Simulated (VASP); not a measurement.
# InP (Imm2) in VASP: notebook

InP is run at these levels: PBE; tasks: single point.

Program: VASP 6.6.1. These are calculated values, not measurements. Logs are shortened: lines on timing, memory, paths and dates and some standing lists are left out, and cuts for length are marked.

## 1. The cell of the first run

The structure is orthorhombic, space group Imm2 (No. 44). Conventional cell: a = 4.172 Å, b = 4.214 Å, c = 5.991 Å, α = 90.00°, β = 90.00°, γ = 90.00°. In (site symmetry mm2) has 4 P at 2.57 to 2.58 Å within 3.4 Å. Within 3.4 Å of P (site symmetry mm2) lie 4 In at 2.57 to 2.58 Å.

## 2. Single point, PBE (strained cell)

INCAR

```
SYSTEM = InP
PREC     = Accurate       ! precision mode
ENCUT    = 500            ! plane-wave cutoff, eV
EDIFF    = 1E-6           ! SCF threshold, eV
ISMEAR   = 0              ! smearing method
SIGMA    = 0.02           ! smearing width, eV
LREAL    = .FALSE.        ! projectors in reciprocal space
LASPH    = .TRUE.         ! aspherical terms in the spheres
NELM     = 120            ! most SCF steps
ALGO     = Normal         ! electronic algorithm
ISIF     = 2              ! what is computed and relaxed
LWAVE    = .FALSE.        ! write WAVECAR
LCHARG   = .FALSE.        ! write CHGCAR
GGA      = PE             ! functional
NBANDS   = 16             ! bands
GGA_COMPAT= .FALSE.
```

KPOINTS

```
regular mesh
0
G
  10 10 10
  0 0 0
```

POSCAR

```
InP
1.0
   -0.0150619423      2.9649569193      2.9954493492
    2.9649569193     -0.0150619423      2.9954493492
    2.9498949769      2.9498949769      0.0000000000
In P
1 1
Direct
   -0.0007962959     -0.0007962959      0.0007962959
    0.2507962959      0.2507962959      0.2492037041
```

Potentials or basis: VASP PAW PBE potentials, release 64 (In_d, P).

On the command line:

```
$ cat potpaw_PBE.64/In_d/POTCAR potpaw_PBE.64/P/POTCAR > POTCAR
$ mpirun -np 1 vasp_std > vasp.out
```

OUTCAR:

```text
SYSTEM = InP
   PREC = Accurate
   ENCUT = 500
   EDIFF = 1E-6
   ISMEAR = 0
   LREAL = .FALSE.
   LASPH = .TRUE.
   NELM = 120
   ISIF = 2
   GGA = PE

 ion  position               nearest neighbor table
   1  0.999  0.999  0.001-   2 2.57   2 2.57   2 2.58   2 2.58
   2  0.251  0.251  0.249-   1 2.57   1 2.57   1 2.58   1 2.58

  LATTYP: Found a body centered orthorhombic cell.
 ALAT       =     4.1717814839
 B/A-ratio  =     1.0102118499
 C/A-ratio  =     1.4360528521

  Lattice vectors:

 A1 = (  -2.9649569192,   0.0150619424,   2.9954493492)
 A2 = (   2.9649569193,  -0.0150619423,   2.9954493492)
 A3 = (  -0.0150619424,   2.9649569192,  -2.9954493492)

Analysis of symmetry for initial positions (statically):
=====================================================================
 Subroutine PRICEL returns:
 Original cell was already a primitive cell.

 Routine SETGRP: Setting up the symmetry group for a
 body centered orthorhombic supercell.

 Subroutine GETGRP returns: Found  4 space group operations
 (whereof  4 operations were pure point group operations)
 out of a pool of  8 trial point group operations.

The static configuration has the point symmetry C_2v.

Analysis of symmetry for dynamics (positions and initial velocities):
=====================================================================
 Subroutine PRICEL returns:
 Original cell was already a primitive cell.

 Routine SETGRP: Setting up the symmetry group for a
 body centered orthorhombic supercell.

 Subroutine GETGRP returns: Found  4 space group operations
 (whereof  4 operations were pure point group operations)
 out of a pool of  8 trial point group operations.

The dynamic configuration has the point symmetry C_2v.

 Subroutine INISYM returns: Found  4 space group operations
 (whereof  4 operations are pure point group operations),
 and found     1 'primitive' translations

----------------------------------------------------------------------------------------

                                     Primitive cell

  volume of cell :      52.6644

  direct lattice vectors                    reciprocal lattice vectors
    -0.015061942  2.964956919  2.995449349    -0.167784173  0.167784173  0.166919865
     2.964956919 -0.015061942  2.995449349     0.167784173 -0.167784173  0.166919865
     2.949894977  2.949894977  0.000000000     0.169497560  0.169497560 -0.166919865

  length of vectors
     4.214725756  4.214725756  4.171781484     0.290112562  0.290112562  0.292097735

  position of ions in fractional coordinates (direct lattice)
     0.999203704  0.999203704  0.000796296
     0.250796296  0.250796296  0.249203704

  ion indices of the primitive-cell ions
   primitive index   ion index
                 1           1
                 2           2

----------------------------------------------------------------------------------------

 KPOINTS: regular mesh

Automatic generation of k-mesh.
 Grid dimensions read from file:
 generate k-points for:   10   10   10

 Generating k-lattice:

  Cartesian coordinates                     Fractional coordinates (reciprocal lattice)
    -0.016778417  0.016778417  0.016691986     0.100000000 -0.000000000  0.000000000
     0.016778417 -0.016778417  0.016691986    -0.000000000  0.100000000  0.000000000
     0.016949756  0.016949756 -0.016691986    -0.000000000 -0.000000000  0.100000000

  Length of vectors
     0.029011256  0.029011256  0.029209773

  Shift w.r.t. Gamma in fractional coordinates (k-lattice)
     0.000000000  0.000000000  0.000000000

 Subroutine IBZKPT returns following result:
 ===========================================

 Found    171 irreducible k-points:

 Following reciprocal coordinates:
            Coordinates               Weight
  0.000000  0.000000  0.000000      1.000000
  0.100000 -0.000000  0.000000      4.000000
  0.200000 -0.000000  0.000000      4.000000
  0.300000 -0.000000  0.000000      4.000000
  0.400000 -0.000000  0.000000      4.000000
  0.500000 -0.000000  0.000000      2.000000
[... 16 lines left out ...]
  0.300000  0.300000  0.000000      2.000000
  0.400000  0.300000  0.000000      4.000000
 [... further k-points ...]
   k-points           NKPTS =    171   k-points in BZ     NKDIM =    171   number of bands    NBANDS=     16
   number of dos      NEDOS =    301   number of ions     NIONS =      2
   total plane-waves  NPLWV =  30720
   dimension x,y,z NGX =    32 NGY =   32 NGZ =   30
   dimension x,y,z NGXF=    64 NGYF=   64 NGZF=   60
   ions per type =               1   1
   NGX,Y,Z   is equivalent  to a cutoff of  12.62, 12.62, 11.96 a.u.
   NGXF,Y,Z  is equivalent  to a cutoff of  25.24, 25.24, 23.91 a.u.
 SYSTEM =  InP
   PREC   = accura    normal or accurate (medium, high low for compatibility)
   ISTART =      0    job   : 0-new  1-cont  2-samecut
   ICHARG =      2    charge: 1-file 2-atom 10-const
   ISPIN  =      1    spin polarized calculation?
   LNONCOLLINEAR =      F non collinear calculations
   LSORBIT =      F    spin-orbit coupling
   LASPH  =      T    aspherical Exc in radial PAW
   ENCUT  =  500.0 eV  36.75 Ry    6.06 a.u.   7.68  7.68  7.61*2*pi/ulx,y,z
   NELM   =    120;   NELMIN=  2; NELMDL= -5     # of ELM steps
   EDIFF  = 0.1E-05   stopping-criterion for ELM
   LREAL  =      F    real-space projection
   EDIFFG = 0.1E-04   stopping-criterion for IOM
   NSW    =      0    number of steps for IOM
   IBRION =     -1    ionic relax: 0-MD 1-quasi-New 2-CG
   NFREE  =      0    steps in history (QN), initial steepest desc. (CG)
   ISIF   =      2    stress and relaxation
   ISYM   =      2    0-nonsym 1-usesym 2-fastsym
   POTIM  = 0.5000    time-step for ionic-motion
   TEBEG  =    0.0;   TEEND  =   0.0 temperature during run
   PSTRESS=    0.0 pullay stress
   NELECT =      18.0000    total number of electrons
   NUPDOWN=      -1.0000    fix difference up-down
   EMIN   =  10.00;   EMAX   =-10.00  energy-range for DOS
   EFERMI =   0.00;   METHOD = LEGACY
   ISMEAR =     0;   SIGMA  =   0.02  broadening in eV -4-tet -1-fermi 0-gaus
   EFERMI_NEDOS =   21; number of points for ismear=-14 and -15
   IALGO  =     38    algorithm
   IMIX   =      4    mixing-type and parameters
     AMIX     =   0.40;   BMIX     =  1.00
     AMIX_MAG =   1.60;   BMIX_MAG =  1.00
  volume/ion in A,a.u.               =      26.33       177.70
  Fermi-wavevector in a.u.,A,eV,Ry     =   1.144616  2.163011 17.825616  1.310146
  Thomas-Fermi vector in A             =   2.281307
   LORBIT       =      0    0 simple, 1 ext, 2 COOP (PROOUT), +10 PAW based schemes
   GGA     = PE    functional components
   LHFCALC =     F    Hartree Fock is set to
   AEXX    =    0.0000 exact exchange contribution
   IVDW    =     0    specifies the selected vdW correction
   LEPSILON=     F    determine dielectric tensor
   LRPA    =     F    only Hartree local field effects (RPA)
 non-spin polarized calculation
 Gauss-broadening in eV      SIGMA  =   0.02
  energy-cutoff  :      500.00
  volume of cell :       52.66
 maximum number of plane-waves:      1363
   NGX = 15   NGY = 15   NGZ = 15

 number of electron      17.9999997 magnetization

 Free energy of the ion-electron system (eV)
  ---------------------------------------------------
  ext. energy  EPLUGINS =         0.00000000
  ---------------------------------------------------
  free energy    TOTEN  =        -8.40663606 eV

  energy without entropy =       -8.40663606  energy(sigma->0) =       -8.40663606

 E-fermi :   4.8605     XC(G=0):  -9.0844

 val. band max:        4.7517450094   @ k =   0.0000   0.0000   0.0000
 cond. band min:       5.1680110206   @ k =   0.0000   0.0000   0.0000
 fundamental gap:      0.4162660112
 Fermi energy:         4.8605200260

 k-point     1 :       0.0000    0.0000    0.0000
  band No.  band energies     occupation
      1      -9.4003      2.00000
      2      -9.3962      2.00000
      3      -9.3954      2.00000
      4      -9.2675      2.00000
      5      -9.2659      2.00000
      6      -6.5116      2.00000
[... 8 lines left out ...]
     15      14.0037      0.00000
     16      14.1598      0.00000

 k-point     2 :       0.1000   -0.0000    0.0000
  band No.  band energies     occupation
      1      -9.4073      2.00000
      2      -9.3941      2.00000
      3      -9.3921      2.00000
      4      -9.2675      2.00000
      5      -9.2658      2.00000
      6      -6.4058      2.00000
[... 8 lines left out ...]
     15      13.6370      0.00000
     16      13.6990      0.00000

 k-point     3 :       0.2000   -0.0000    0.0000
  band No.  band energies     occupation
      1      -9.4322      2.00000
      2      -9.3844      2.00000
      3      -9.3822      2.00000
      4      -9.2667      2.00000
      5      -9.2647      2.00000
      6      -6.1023      2.00000
[... 8 lines left out ...]
     15      13.2912      0.00000
     16      13.9857      0.00000

 k-point     4 :       0.3000   -0.0000    0.0000
  band No.  band energies     occupation
      1      -9.4620      2.00000
      2      -9.3741      2.00000
      3      -9.3718      2.00000
      4      -9.2635      2.00000
      5      -9.2612      2.00000
      6      -5.6507      2.00000
[... 8 lines left out ...]
     15      13.5434      0.00000
     16      13.5954      0.00000

 k-point     5 :       0.4000   -0.0000    0.0000
  band No.  band energies     occupation
      1      -9.4853      2.00000
      2      -9.3677      2.00000
      3      -9.3654      2.00000
      4      -9.2590      2.00000
      5      -9.2564      2.00000
      6      -5.1768      2.00000
[... 8 lines left out ...]
     15      14.3732      0.00000
     16      14.4454      0.00000

 k-point     6 :       0.5000   -0.0000    0.0000
  band No.  band energies     occupation
      1      -9.4940      2.00000
      2      -9.3657      2.00000
      3      -9.3634      2.00000
      4      -9.2568      2.00000
      5      -9.2541      2.00000
      6      -4.9493      2.00000
[... 8 lines left out ...]
     15      15.1995      0.00000
     16      15.2562      0.00000
[... 267 lines left out ...]
 k-point    21 :      -0.3000    0.2000    0.0000
  band No.  band energies     occupation
      1      -9.4908      2.00000
      2      -9.3598      2.00000
      3      -9.3530      2.00000
      4      -9.2672      2.00000
      5      -9.2605      2.00000
      6      -5.0444      2.00000
[... 8 lines left out ...]
     15      14.7623      0.00000
     16      15.9316      0.00000

 k-point    22 :      -0.2000    0.2000    0.0000
  band No.  band energies     occupation
      1      -9.4707      2.00000
      2      -9.3660      2.00000
      3      -9.3653      2.00000
      4      -9.2714      2.00000
      5      -9.2586      2.00000
      6      -5.4955      2.00000
[... 8 lines left out ...]
     15      14.7709      0.00000
     16      15.7334      0.00000

 k-point    23 :       0.3000    0.3000    0.0000
  band No.  band energies     occupation
      1      -9.5080      2.00000
      2      -9.3402      2.00000
      3      -9.3377      2.00000
      4      -9.2908      2.00000
      5      -9.2487      2.00000
      6      -5.3621      2.00000
[... 8 lines left out ...]
     15      14.8921      0.00000
     16      17.3146      0.00000

 k-point    24 :       0.4000    0.3000    0.0000
  band No.  band energies     occupation
      1      -9.5243      2.00000
      2      -9.3301      2.00000
      3      -9.3298      2.00000
      4      -9.2935      2.00000
      5      -9.2458      2.00000
      6      -4.9820      2.00000
[... 8 lines left out ...]
     15      15.2780      0.00000
     16      17.1592      0.00000

 [... further k-points ...]

------------------------ aborting loop because EDIFF is reached ----------------------------------------

  FORCE on cell =-STRESS in cart. coord.  units (eV):
  Direction    XX          YY          ZZ          XY          YZ          ZX
  --------------------------------------------------------------------------------------
  -------------------------------------------------------------------------------------
  Total        0.1241547      0.1241547     -0.0182128      0.1412385     -0.0000000     -0.0000000
  in kB        3.7770817      3.7770817     -0.5540770      4.2968112     -0.0000000     -0.0000000
  external PRESSURE =       2.3333621 kB  Pullay stress =       0.0000000 kB

 VOLUME and BASIS-vectors are now :
 -----------------------------------------------------------------------------
  energy-cutoff  :      500.00
  volume of cell :       52.66
      direct lattice vectors                 reciprocal lattice vectors
    -0.015061942  2.964956919  2.995449349    -0.167784173  0.167784173  0.166919865
     2.964956919 -0.015061942  2.995449349     0.167784173 -0.167784173  0.166919865
     2.949894977  2.949894977  0.000000000     0.169497560  0.169497560 -0.166919865

 POSITION                                       TOTAL-FORCE (eV/Angst)
 -----------------------------------------------------------------------------------
      2.94989      2.94989      5.98613        -0.000000     -0.000000     -0.000841
      1.47495      1.47495      1.50250         0.000000      0.000000      0.000841
 -----------------------------------------------------------------------------------
    total drift:                                0.000006      0.000006     -0.000149

  FREE ENERGIE OF THE ION-ELECTRON SYSTEM (eV)
  ---------------------------------------------------
  free  energy   TOTEN  =        -8.4066360635 eV

  energy  without entropy=       -8.4066360635  energy(sigma->0) =       -8.40663606
```

Run time: 2.5 min. Hardware: 1 thread of Intel Xeon (Emerald Rapids), shared host; peak memory 0.27 GiB.

Results:

- Free energy: -8.4066 eV
- Pressure: 0.2 GPa
- Band gap on the k mesh: 0.42 eV

Levels at points of the mesh, in eV from the valence-band top:
```tsv
k point	band 5	band 6	band 7	band 8	band 9	band 10	band 11	band 12	band 13	band 14
(0.00, 0.00, 0.00)	-14.02	-11.26	-0.08	-0.06	0.00	0.42	3.99	4.06	4.09	8.33
(0.50, 0.00, 0.00)	-14.01	-9.70	-5.55	-0.98	-0.89	1.38	4.74	4.82	6.96	9.22
(0.50, 0.50, 0.00)	-13.99	-9.10	-5.64	-2.23	-2.13	1.81	2.29	8.83	9.24	9.26
(0.00, 0.00, 0.50)	-14.00	-9.67	-5.53	-0.99	-0.96	1.30	4.71	4.76	6.95	9.23
(0.50, 0.00, 0.50)	-13.99	-9.07	-5.58	-2.24	-2.23	1.77	2.19	8.90	9.21	9.29
```

Caveat: the cell differs from its parent crystal (strained cell); semilocal functionals underestimate gaps, and a narrow one can read as zero; spin-orbit coupling is left out, which moves the levels of the heavy elements.

(Continued in part 2 of 2.)
